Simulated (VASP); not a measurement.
# Y2CdO4 (P3m1) in VASP: further runs

The runs below take Y2CdO4 through single point, relaxation of cell and atoms, with PBE.

Program: VASP 6.6.1. These are calculated values, not measurements. Logs are shortened: lines on timing, memory, paths and dates and some standing lists are left out, and cuts for length are marked.

## 1. The cell of the first run

Symmetry: P3m1, No. 156, trigonal system. The conventional cell has a = 3.677 Å, b = 3.677 Å, c = 9.572 Å, α = 90.00°, β = 90.00°, γ = 120.00°. Y (site symmetry 3m) has 6 O at 2.34 to 2.38 Å within 3.1 Å. Within 2.8 Å of Y (site symmetry 3m) lie 5 O at 2.12 to 2.29 Å. Within 3.0 Å of Cd (site symmetry 3m) lie 5 O at 2.23 to 2.97 Å. Within 3.1 Å of O (site symmetry 3m) lie 3 Cd at 2.24 Å and 1 Y at 2.29 Å and 3 O at 3.10 Å. O (site symmetry 3m) has 4 Y at 2.29 to 2.38 Å and 3 O at 2.95 Å within 3.0 Å. O (site symmetry 3m) has 1 Cd at 2.23 Å and 3 Y at 2.34 Å and 3 O at 2.95 Å within 3.0 Å. O (site symmetry 3m) has 3 Y at 2.12 Å within 2.8 Å.

The cell was generated, and may not be a known phase.

## 2. Single point, PBE

INCAR

```
PREC = Accurate
ENCUT = 600
EDIFF = 1E-6
ISMEAR = 0
SIGMA = 0.15
LREAL = F
LASPH = T
NELM = 120
ALGO = Normal
ISIF = 2
LWAVE = F
LCHARG = T
GGA = PE
LELF = T
LVHAR = T
NBANDS = 38
GGA_COMPAT = F
```

KPOINTS

```
Automatic mesh
0
Gamma
  4 4 1
```

POSCAR

```
Y2CdO4
1.0
    3.6769722223      0.0000000000      0.0000000000
   -1.8384861112      3.1843513535      0.0000000000
    0.0000000000      0.0000000000      9.5717547176
Y Cd O
2 1 4
Direct
    0.6666666667      0.3333333333      0.3767432773
    0.3333333333      0.6666666667      0.0261902022
    0.0000000000      0.0000000000      0.7118663545
    0.3333333333      0.6666666667      0.7868151204
    0.3333333333      0.6666666667      0.2651497378
    0.0000000000      0.0000000000      0.4788336101
    0.0000000000      0.0000000000      1.0224017578
```

Potentials or basis: VASP PAW PBE potentials, release 64 (Y_sv, Cd, O).

On the command line:

```sh
> cat potpaw_PBE.64/Y_sv/POTCAR potpaw_PBE.64/Cd/POTCAR potpaw_PBE.64/O/POTCAR > POTCAR
> mpirun -np 1 vasp_std > vasp.out
```

OUTCAR:

```text
PREC = Accurate
   ENCUT = 600
   EDIFF = 1E-6
   ISMEAR = 0
   LREAL = F
   LASPH = T
   NELM = 120
   ISIF = 2
   GGA = PE

 ion  position               nearest neighbor table
   1  0.667  0.333  0.377-   6 2.34   6 2.34   6 2.34   5 2.38   5 2.38   5 2.38   3 3.85   3 3.85
                             3 3.85   2 3.97   2 3.97   2 3.97
   2  0.333  0.667  0.026-   7 2.12   7 2.12   7 2.12   5 2.29   4 2.29   3 3.68   3 3.68   3 3.68
                             1 3.97   1 3.97   1 3.97
   3  0.000  0.000  0.712-   6 2.23   4 2.24   4 2.24   4 2.24   2 3.68   2 3.68   2 3.68   1 3.85
                             1 3.85   1 3.85
   4  0.333  0.667  0.787-   3 2.24   3 2.24   3 2.24   2 2.29
   5  0.333  0.667  0.265-   2 2.29   1 2.38   1 2.38   1 2.38
   6  0.000  0.000  0.479-   3 2.23   1 2.34   1 2.34   1 2.34
   7  0.000  0.000  0.022-   2 2.12   2 2.12   2 2.12

  LATTYP: Found a hexagonal cell.
 ALAT       =     3.6769722223
 C/A-ratio  =     2.6031620961

  Lattice vectors:

 A1 = (   3.6769722223,   0.0000000000,   0.0000000000)
 A2 = (  -1.8384861112,   3.1843513535,   0.0000000000)
 A3 = (   0.0000000000,   0.0000000000,   9.5717547176)

Analysis of symmetry for initial positions (statically):
=====================================================================
 Subroutine PRICEL returns:
 Original cell was already a primitive cell.

 Routine SETGRP: Setting up the symmetry group for a
 hexagonal supercell.

 Subroutine GETGRP returns: Found  6 space group operations
 (whereof  6 operations were pure point group operations)
 out of a pool of 24 trial point group operations.

The static configuration has the point symmetry C_3v.

Analysis of symmetry for dynamics (positions and initial velocities):
=====================================================================
 Subroutine PRICEL returns:
 Original cell was already a primitive cell.

 Routine SETGRP: Setting up the symmetry group for a
 hexagonal supercell.

 Subroutine GETGRP returns: Found  6 space group operations
 (whereof  6 operations were pure point group operations)
 out of a pool of 24 trial point group operations.

The dynamic configuration has the point symmetry C_3v.

 Subroutine INISYM returns: Found  6 space group operations
 (whereof  6 operations are pure point group operations),
 and found     1 'primitive' translations

----------------------------------------------------------------------------------------

                                     Primitive cell

  volume of cell :     112.0735

  direct lattice vectors                    reciprocal lattice vectors
     3.676972222  0.000000000  0.000000000     0.271962892  0.157017849  0.000000000
    -1.838486111  3.184351353  0.000000000     0.000000000  0.314035698  0.000000000
     0.000000000  0.000000000  9.571754718     0.000000000  0.000000000  0.104474052

  length of vectors
     3.676972222  3.676972222  9.571754718     0.314035698  0.314035698  0.104474052

  position of ions in fractional coordinates (direct lattice)
     0.666666667  0.333333333  0.376743277
     0.333333333  0.666666667  0.026190202
     0.000000000  0.000000000  0.711866355
     0.333333333  0.666666667  0.786815120
     0.333333333  0.666666667  0.265149738
     0.000000000  0.000000000  0.478833610
     0.000000000  0.000000000  0.022401758

  ion indices of the primitive-cell ions
   primitive index   ion index
                 1           1
                 2           2
                 3           3
                 4           4
                 5           5
                 6           6
                 7           7

----------------------------------------------------------------------------------------

 KPOINTS: Automatic mesh

Automatic generation of k-mesh.
 Grid dimensions read from file:
 generate k-points for:    4    4    1

 Generating k-lattice:

  Cartesian coordinates                     Fractional coordinates (reciprocal lattice)
     0.067990723  0.039254462  0.000000000     0.250000000  0.000000000  0.000000000
     0.000000000  0.078508925  0.000000000     0.000000000  0.250000000  0.000000000
     0.000000000  0.000000000  0.104474052     0.000000000  0.000000000  1.000000000

  Length of vectors
     0.078508925  0.078508925  0.104474052

  Shift w.r.t. Gamma in fractional coordinates (k-lattice)
     0.000000000  0.000000000  0.000000000

 Subroutine IBZKPT returns following result:
 ===========================================

 Found      4 irreducible k-points:

 Following reciprocal coordinates:
            Coordinates               Weight
  0.000000  0.000000  0.000000      1.000000
  0.250000 -0.000000  0.000000      6.000000
  0.500000 -0.000000  0.000000      3.000000
  0.250000  0.250000  0.000000      6.000000
   k-points           NKPTS =      4   k-points in BZ     NKDIM =      4   number of bands    NBANDS=     38
   number of dos      NEDOS =    301   number of ions     NIONS =      7
   total plane-waves  NPLWV =  72000
   dimension x,y,z NGX =    30 NGY =   30 NGZ =   80
   dimension x,y,z NGXF=    60 NGYF=   60 NGZF=  160
   ions per type =               2   1   4
   NGX,Y,Z   is equivalent  to a cutoff of  13.56, 13.56, 13.89 a.u.
   NGXF,Y,Z  is equivalent  to a cutoff of  27.13, 27.13, 27.79 a.u.
 SYSTEM =  unknown system
   PREC   = accura    normal or accurate (medium, high low for compatibility)
   ISTART =      0    job   : 0-new  1-cont  2-samecut
   ICHARG =      2    charge: 1-file 2-atom 10-const
   ISPIN  =      1    spin polarized calculation?
   LNONCOLLINEAR =      F non collinear calculations
   LSORBIT =      F    spin-orbit coupling
   LASPH  =      T    aspherical Exc in radial PAW
   ENCUT  =  600.0 eV  44.10 Ry    6.64 a.u.   7.34  7.34 19.12*2*pi/ulx,y,z
   NELM   =    120;   NELMIN=  2; NELMDL= -5     # of ELM steps
   EDIFF  = 0.1E-05   stopping-criterion for ELM
   LREAL  =      F    real-space projection
   EDIFFG = 0.1E-04   stopping-criterion for IOM
   NSW    =      0    number of steps for IOM
   IBRION =     -1    ionic relax: 0-MD 1-quasi-New 2-CG
   NFREE  =      0    steps in history (QN), initial steepest desc. (CG)
   ISIF   =      2    stress and relaxation
   ISYM   =      2    0-nonsym 1-usesym 2-fastsym
   POTIM  = 0.5000    time-step for ionic-motion
   TEBEG  =    0.0;   TEEND  =   0.0 temperature during run
   PSTRESS=    0.0 pullay stress
   NELECT =      58.0000    total number of electrons
   NUPDOWN=      -1.0000    fix difference up-down
   EMIN   =  10.00;   EMAX   =-10.00  energy-range for DOS
   EFERMI =   0.00;   METHOD = LEGACY
   ISMEAR =     0;   SIGMA  =   0.15  broadening in eV -4-tet -1-fermi 0-gaus
   EFERMI_NEDOS =   21; number of points for ismear=-14 and -15
   IALGO  =     38    algorithm
   IMIX   =      4    mixing-type and parameters
     AMIX     =   0.40;   BMIX     =  1.00
     AMIX_MAG =   1.60;   BMIX_MAG =  1.00
  volume/ion in A,a.u.               =      16.01       108.04
  Fermi-wavevector in a.u.,A,eV,Ry     =   1.314367  2.483793 23.504877  1.727560
  Thomas-Fermi vector in A             =   2.444625
   LORBIT       =      0    0 simple, 1 ext, 2 COOP (PROOUT), +10 PAW based schemes
   GGA     = PE    functional components
   LHFCALC =     F    Hartree Fock is set to
   AEXX    =    0.0000 exact exchange contribution
   IVDW    =     0    specifies the selected vdW correction
   LEPSILON=     F    determine dielectric tensor
   LRPA    =     F    only Hartree local field effects (RPA)
 non-spin polarized calculation
 Gauss-broadening in eV      SIGMA  =   0.15
  energy-cutoff  :      600.00
  volume of cell :      112.07
 maximum number of plane-waves:      3765
 NGX is ok and might be reduce to    30

 number of electron      57.9999993 magnetization

 Free energy of the ion-electron system (eV)
  ---------------------------------------------------
  ext. energy  EPLUGINS =         0.00000000
  ---------------------------------------------------
  free energy    TOTEN  =       -52.63909947 eV

  energy without entropy =      -52.63909947  energy(sigma->0) =      -52.63909947

 E-fermi :   1.9587     XC(G=0):  -9.9996

 val. band max:        1.1413753753   @ k =   0.0000   0.0000   0.0000
 cond. band min:       3.0856397066   @ k =   0.0000   0.0000   0.0000
 fundamental gap:      1.9442643313
 Fermi energy:         1.9586771923

 k-point     1 :       0.0000    0.0000    0.0000
  band No.  band energies     occupation
      1     -39.1829      2.00000
      2     -38.6938      2.00000
      3     -19.5716      2.00000
      4     -18.9342      2.00000
      5     -18.9342      2.00000
      6     -18.9111      2.00000
[... 30 lines left out ...]
     37       8.3781      0.00000
     38       9.0815      0.00000

 k-point     2 :       0.2500   -0.0000    0.0000
  band No.  band energies     occupation
      1     -39.1622      2.00000
      2     -38.6654      2.00000
      3     -19.5191      2.00000
      4     -19.4726      2.00000
      5     -19.3592      2.00000
      6     -18.9880      2.00000
[... 30 lines left out ...]
     37       8.6334      0.00000
     38       9.0857      0.00000

 k-point     3 :       0.5000   -0.0000    0.0000
  band No.  band energies     occupation
      1     -39.1414      2.00000
      2     -38.6367      2.00000
      3     -20.0699      2.00000
      4     -19.7649      2.00000
      5     -19.2835      2.00000
      6     -19.0410      2.00000
[... 30 lines left out ...]
     37       8.4163      0.00000
     38       9.2228      0.00000

 k-point     4 :       0.2500    0.2500    0.0000
  band No.  band energies     occupation
      1     -39.1414      2.00000
      2     -38.6368      2.00000
      3     -19.9890      2.00000
      4     -19.5968      2.00000
      5     -19.3456      2.00000
      6     -19.2101      2.00000
[... 30 lines left out ...]
     37       8.9810      0.00000
     38       9.3075      0.00000

------------------------ aborting loop because EDIFF is reached ----------------------------------------

  FORCE on cell =-STRESS in cart. coord.  units (eV):
  Direction    XX          YY          ZZ          XY          YZ          ZX
  --------------------------------------------------------------------------------------
  -------------------------------------------------------------------------------------
  Total        0.0628117      0.0628117      0.2055532     -0.0000000      0.0000000      0.0000000
  in kB        0.8979420      0.8979420      2.9385429     -0.0000000      0.0000000      0.0000000
  external PRESSURE =       1.5781423 kB  Pullay stress =       0.0000000 kB

 VOLUME and BASIS-vectors are now :
 -----------------------------------------------------------------------------
  energy-cutoff  :      600.00
  volume of cell :      112.07
      direct lattice vectors                 reciprocal lattice vectors
     3.676972222  0.000000000  0.000000000     0.271962892  0.157017849  0.000000000
    -1.838486111  3.184351353  0.000000000     0.000000000  0.314035698  0.000000000
     0.000000000  0.000000000  9.571754718     0.000000000  0.000000000  0.104474052

 POSITION                                       TOTAL-FORCE (eV/Angst)
 -----------------------------------------------------------------------------------
      1.83849      1.06145      3.60609         0.000000      0.000000     -0.014022
     -0.00000      2.12290      0.25069         0.000000     -0.000000      0.028731
      0.00000      0.00000      6.81381        -0.000000      0.000000      0.013026
     -0.00000      2.12290      7.53120        -0.000000      0.000000      0.032606
     -0.00000      2.12290      2.53795         0.000000     -0.000000     -0.031508
      0.00000      0.00000      4.58328        -0.000000      0.000000     -0.031346
      0.00000      0.00000      0.21442        -0.000000      0.000000      0.002514
 -----------------------------------------------------------------------------------
    total drift:                                0.000001     -0.000000      0.000241

  FREE ENERGIE OF THE ION-ELECTRON SYSTEM (eV)
  ---------------------------------------------------
  free  energy   TOTEN  =       -52.6390994704 eV

  energy  without entropy=      -52.6390994704  energy(sigma->0) =      -52.63909947
```

It took 72 s on 1 thread of Intel Xeon 8481C, shared host; peak memory 0.25 GiB.

Results:

```
Free energy            : -52.6391 eV
Pressure               : 0.2 GPa
Largest force          : 0.033 eV/Å
Band gap on the k mesh : 1.94 eV
```

Forces in eV/Å, atoms in the order of the input:
```
Y    0.000  0.000 -0.014
Y    0.000  0.000  0.029
Cd   0.000  0.000  0.013
O    0.000  0.000  0.033
O    0.000  0.000 -0.032
O    0.000  0.000 -0.031
O    0.000  0.000  0.003
```

Levels at points of the mesh, in eV from the valence-band top:
| k point | band 26 | band 27 | band 28 | band 29 | band 30 | band 31 | band 32 | band 33 |
| --- | --- | --- | --- | --- | --- | --- | --- | --- |
| (0.00, 0.00, 0.00) | -0.50 | -0.07 | 0.00 | 0.00 | 1.94 | 4.21 | 5.19 | 5.65 |
| (0.50, 0.00, 0.00) | -0.98 | -0.75 | -0.72 | -0.44 | 4.02 | 4.89 | 5.42 | 5.55 |

Caveat: the k points lie up to 0.66 Å⁻¹ apart.

## 3. Relaxation of cell and atoms, PBE

This run uses another cell than the first one, of 16.23 Å³/atom.

INCAR

```
PREC     = Accurate       # precision mode
ENCUT    = 600            # plane-wave cutoff, eV
EDIFF    = 1E-7           # SCF threshold, eV
ISMEAR   = 0              # smearing method
SIGMA    = 0.15           # smearing width, eV
LREAL    = False          # projectors in reciprocal space
LASPH    = True           # aspherical terms in the spheres
NELM     = 120            # most SCF steps
ALGO     = Normal         # electronic algorithm
ISIF     = 3              # what is computed and relaxed
LWAVE    = False          # write WAVECAR
LCHARG   = False          # write CHGCAR
GGA      = PE             # functional
IBRION   = 2              # ionic algorithm
NSW      = 36             # ionic steps
EDIFFG   = -0.08          # ionic threshold
GGA_COMPAT= False        
NELMIN   = 4
```

KPOINTS

```
regular mesh
0
Gamma
  4 4 1
```

POSCAR

```
Y2CdO4
1.0
    3.4384888600      0.0000000000      0.0000000000
   -1.7192444300      2.9778187000      0.0000000000
    0.0000000000      0.0000000000     11.0983317300
Y Cd O
2 1 4
Direct
    0.6666666700      0.3333333300      0.3928050100
    0.3333333300      0.6666666700      0.0761020000
    0.0000000000      0.0000000000      0.7033190100
    0.3333333300      0.6666666700      0.7432990100
    0.3333333300      0.6666666700      0.2700730000
    0.0000000000      0.0000000000      0.4921770100
    0.0000000000      0.0000000000      0.9902250200
```

Potentials or basis: VASP PAW PBE potentials, release 64 (Y_sv, Cd, O).

On the command line:

```sh
> cat potpaw_PBE.64/Y_sv/POTCAR potpaw_PBE.64/Cd/POTCAR potpaw_PBE.64/O/POTCAR > POTCAR
> mpirun -np 1 vasp_std > vasp.out
```

Wall time 14 min (1 thread of Intel Xeon 8481C, shared host); peak memory 0.28 GiB.

It converged, with:

- Free energy: -52.6412 eV
- Relaxed volume: 16.05 Å³/atom
- Relaxed cell: a = 3.674 Å, b = 3.674 Å, c = 9.610 Å, α = 90.00°, β = 90.00°, γ = 120.00°
- Space group after relaxing (to 0.1 Å): P3m1 (No. 156)
- Energy gained by relaxing: 339.5 meV/atom
- Ionic steps: 19
- Pressure after relaxing: 0.0 GPa
- Largest force after relaxing: 0.063 eV/Å
- Band gap on the k mesh: 1.93 eV

Forces in eV/Å, atoms in the order of the input:
```
Y    0.000  0.000  0.039
Y    0.000  0.000  0.025
Cd   0.000  0.000  0.006
O    0.000  0.000  0.031
O    0.000  0.000  0.019
O    0.000  0.000 -0.056
O    0.000  0.000 -0.063
```

Stress tensor (GPa, compression positive):
```
 0.12  0.00  0.00
 0.00  0.12  0.00
 0.00  0.00 -0.09
```

Step by step:
```tsv
step	energy change (eV)	largest force (eV/Å)	pressure (GPa)	volume (Å³)
1	0.0000	2.4985	5.26	113.64
2	-1.1773	1.8345	-3.84	122.34
3	-1.2921	1.3149	-8.32	127.62
4	-1.3039	1.5053	-7.02	125.99
5	-1.7718	1.4340	0.92	115.17
6	-1.7728	1.4791	1.32	114.71
7	-1.9594	1.0430	0.48	113.58
8	-1.9813	1.9731	0.20	111.66
9	-2.0089	1.6458	0.15	112.48
10	-2.1354	1.0419	-0.41	111.96
11	-2.1646	0.8138	-0.49	111.46
12	-2.1671	0.9055	-0.52	111.59
13	-2.2460	0.6765	0.47	110.93
14	-2.3160	0.5246	2.56	109.65
15	-2.3674	0.2505	-0.14	112.31
16	-2.3688	0.1977	-0.63	112.83
17	-2.3749	0.1046	-0.05	112.40
18	-2.3750	0.1060	0.03	112.34
19	-2.3762	0.0632	0.05	112.33
```

Final structure:
```cif
data_structure
_symmetry_space_group_name_H-M 'P 1'
_symmetry_Int_Tables_number 1
_cell_length_a 3.6738
_cell_length_b 3.6738
_cell_length_c 9.6102
_cell_angle_alpha 90.000
_cell_angle_beta 90.000
_cell_angle_gamma 120.000
_cell_volume 112.33
loop_
_atom_site_label
_atom_site_type_symbol
_atom_site_fract_x
_atom_site_fract_y
_atom_site_fract_z
_atom_site_occupancy
Y1 Y 0.66667 0.33333 0.37505 1
Y2 Y 0.33333 0.66667 0.02610 1
Cd1 Cd 0.00000 0.00000 0.71074 1
O1 O 0.33333 0.66667 0.78754 1
O2 O 0.33333 0.66667 0.26440 1
O3 O 0.00000 0.00000 0.47865 1
O4 O 0.00000 0.00000 0.02551 1
```

Levels at points of the mesh, in eV from the valence-band top:
| k point | band 27 | band 28 | band 29 | band 30 | band 31 | band 32 |
| --- | --- | --- | --- | --- | --- | --- |
| (0.00, 0.00, 0.00) | -0.06 | 0.00 | 0.00 | 1.93 | 4.24 | 5.20 |
| (0.50, 0.00, 0.00) | -0.75 | -0.70 | -0.43 | 4.06 | 4.88 | 5.46 |

Caveat: the k points lie up to 0.65 Å⁻¹ apart in the final cell; the relaxation stopped at a loose force limit of 0.08 eV/Å, so its end isn't a converged minimum.
